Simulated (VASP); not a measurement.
Here is a VASP 6.6.1 calculation.

File INCAR:

```
ALGO = Normal ; EDIFF = 1E-6
ENCUT = 520 ; GGA = PE
ISIF = 2 ; ISMEAR = 1
LASPH = True ; LCHARG = False
LREAL = Auto ; LUSENCCL = False
LWAVE = False ; NBANDS = 232
NELM = 60 ; PREC = Accurate
SIGMA = 0.1
```

KPOINTS

```
k-points
0
Gamma
  2 2 2
```

The input POSCAR:

```
Si36BMo18
1.0
    9.6508102900      0.0000000000      0.0000000000
    0.0000000000      9.6508102900      0.0000000000
   -3.2169367600     -3.2169367600      7.8733419800
Si Mo B
36 18 1
Direct
    0.2235010452      0.2246228163      0.1657602329
    0.1494431445      0.0914059452      0.3633557398
    0.2228261649      0.2242651114      0.6711400335
    0.1114127157      0.1114825544      0.8346303281
    0.2224954718      0.5559877800      0.1648016818
    0.1146076233      0.4475608058      0.3329236818
    0.2208432706      0.5556018973      0.6640610827
    0.1097463163      0.4451453038      0.8325873583
    0.2256756460      0.8832320386      0.1631131994
    0.1129114087      0.7760896090      0.3355028915
    0.2230979935      0.8867778098      0.6680981232
    0.1114553986      0.7783484165      0.8346380758
    0.5518497534      0.2221930816      0.1645367372
    0.4477224634      0.1116046761      0.3355557280
    0.5560253598      0.2226733506      0.6650485922
    0.4447182660      0.1109205948      0.8350539093
    0.5526918536      0.5575777646      0.1646750520
    0.4452502728      0.4462357859      0.3344367623
    0.5556114650      0.5556713563      0.6656459243
    0.4399586673      0.4487379302      0.8300423145
    0.5544950392      0.8877069564      0.1655389799
    0.4468202898      0.7768129955      0.3348529769
    0.5603187730      0.8865095181      0.6704201359
    0.4451673072      0.7788885081      0.8347286345
    0.8482242598      0.2534114070      0.1492399292
    0.7761616122      0.1081916898      0.3346047976
    0.8884824370      0.2218463923      0.6648885585
    0.7788749655      0.1106241341      0.8320230490
    0.8875709050      0.5584906615      0.1643288204
    0.7729918947      0.4540265532      0.3394695679
    0.8894137149      0.5548541388      0.6649238676
    0.7772462575      0.4468980376      0.8317456573
    0.8871270165      0.8871239080      0.1672033303
    0.7777524544      0.7784198595      0.3350946786
    0.8896849880      0.8881889478      0.6667405040
    0.7791592654      0.7780070305      0.8351905730
    0.0011276729     -0.0009708038     -0.0005035981
    0.0010218037     -0.0023581197      0.5031131647
   -0.0003020541      0.3357945950     -0.0028412331
   -0.0003454363      0.3296499635      0.4933088147
    0.0003268532      0.6677457337      0.0003342926
   -0.0002027196      0.6658319248      0.4993876819
    0.3337168310      0.0003697956      0.0018613443
    0.3440963498     -0.0064927612      0.5071155311
    0.3318844450      0.3338786816     -0.0012571536
    0.3355794877      0.3353938038      0.5012010160
    0.3327902655      0.6661266283     -0.0010840378
    0.3342884234      0.6661550650      0.5003546156
    0.6657808096     -0.0008349260     -0.0002324299
    0.6680947404      0.0002154840      0.5016273915
    0.6551567660      0.3407674133     -0.0082713288
    0.6667443084      0.3338206571      0.4981723149
    0.6661592755      0.6681695731     -0.0003019048
    0.6666515796      0.6681167416      0.5009044457
   -0.0016832775      0.1619221558      0.2390653175
```

Potentials or basis: VASP PAW PBE potentials, release 64 (Si, Mo_sv, B).

Run with:

```sh
$ cat potpaw_PBE.64/Si/POTCAR potpaw_PBE.64/Mo_sv/POTCAR potpaw_PBE.64/B/POTCAR > POTCAR
$ mpirun -np 1 vasp_std > vasp.out
```

Problem. Estimate the pressure.

Solution. 3.6 GPa.

Problem. What does it give for the band gap on the k mesh?

Solution. Zero (an odd number of electrons rules out a gap without spin polarisation).

Problem. Predict the largest force.

Solution. 0.031 eV/Å.

Stress tensor (GPa, compression positive):
```
 3.64 -1.35  1.44
-1.35  3.68 -1.41
 1.44 -1.41  3.55
```

Caveat: the k points lie up to 0.40 Å⁻¹ apart, too coarse for converged energies and pressures of a metal; an odd number of electrons without spin polarisation forces a metal; a magnetic or distorted state may lie lower.

Timing: the PBE single point behind this (55 atoms in its input) took 5 min of wall time on one NVIDIA H100 GPU, with one MPI rank of AMD EPYC 7R13 (Zen 3). The host and GPU were shared with other jobs, which can slow a run.
